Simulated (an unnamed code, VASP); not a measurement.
BiB in VASP and in the unnamed code

INCAR

```
SYSTEM = BiB
PREC = Accurate
ENCUT = 420
EDIFF = 1E-6
ISMEAR = 0
SIGMA = 0.01
LREAL = .False.
LASPH = .True.
NELM = 120
ALGO = Normal
ISIF = 2
LWAVE = .False.
LCHARG = .False.
LDIPOL = .True.
IDIPOL = 3
DIPOL = 0.5 0.5 0.333
GGA = PS
NBANDS = 16
GGA_COMPAT = .False.
NELMDL = -8
```

File KPOINTS:

```
Automatic mesh
0
Gamma
  6 6 1
  0 0 0
```

Contents of POSCAR:

```
BiB
1.0
    3.8548065784      0.0000000000      0.0000000000
   -1.9274032892      3.3383604235      0.0000000000
    0.0000000000      0.0000000000     24.6000000000
B Bi
1 1
Direct
    0.3333333333      0.6666666667      0.3235327614
    0.6666666667      0.3333333333      0.3431339053
```

Input for the unnamed code:

```yaml
crystal:
  lattice:
    - [3.8548065784, 0.0, 0.0]
    - [-1.9274032892, 3.3383604235, 0.0]
    - [0.0, 0.0, 24.6]
  atoms:
    - { symbol: B, position: [0.3333333333, 0.6666666667, 0.3235327614] }
    - { symbol: Bi, position: [0.6666666667, 0.3333333333, 0.3431339053] }
  periodic: [true, true, false]
kpoints:
  mp_grid: { grid: [6, 6, 1] }
hamiltonian:
  xc: pbesol
scf:
  occupations: { method: fixed }
output:
  optics:
    e_range: [0.5, 6]
    de: 0.2
    sigma: 0.15
    scissors: 0.6
    scheme: gaussian
    bands: { spectra_wanted_up_to: 6 }
  write_density: true
  write_potential: true
  elf: true
  volumetric_format: npy
```

Alike in both runs: task single point; functional PBEsol; k mesh 6 × 6 × 1; no spin polarisation.

|  | VASP | unnamed code |
| --- | --- | --- |
| version | VASP 6.6.1 | unnamed code |
| potentials or method | VASP PAW PBE potentials, release 64 (B, Bi_d) | plane waves, PAW |
| plane-wave cutoff (eV) | 420 | 420 |
| occupations | gaussian, width 0.01 eV | fixed |
| valence electrons in the cell | 18 | 18 |

|  | VASP | unnamed code | unnamed code less VASP |
| --- | --- | --- | --- |
| gap on the k mesh at the Fermi level (eV) | 0.50 | 0.49 | -0.003 |

VASP's potentials were made for PBE, not for PBEsol. The unnamed code's warnings: xc potential rough in thin density.

Spin-orbit coupling is off throughout.

Time and hardware:

- unnamed code: 7.7 s of wall time on 2 threads of an AMD EPYC 7R13 (Zen 3), started by `dft run input.yaml --threads 2 --pin off --max-ram 20275MiB --backend cpu --events-out ev --progress --plain --runs-dir out`.

Each run was timed once on a host shared with other jobs, which can slow it. A run may also have computed things that aren't shown. The unnamed code was a development build.
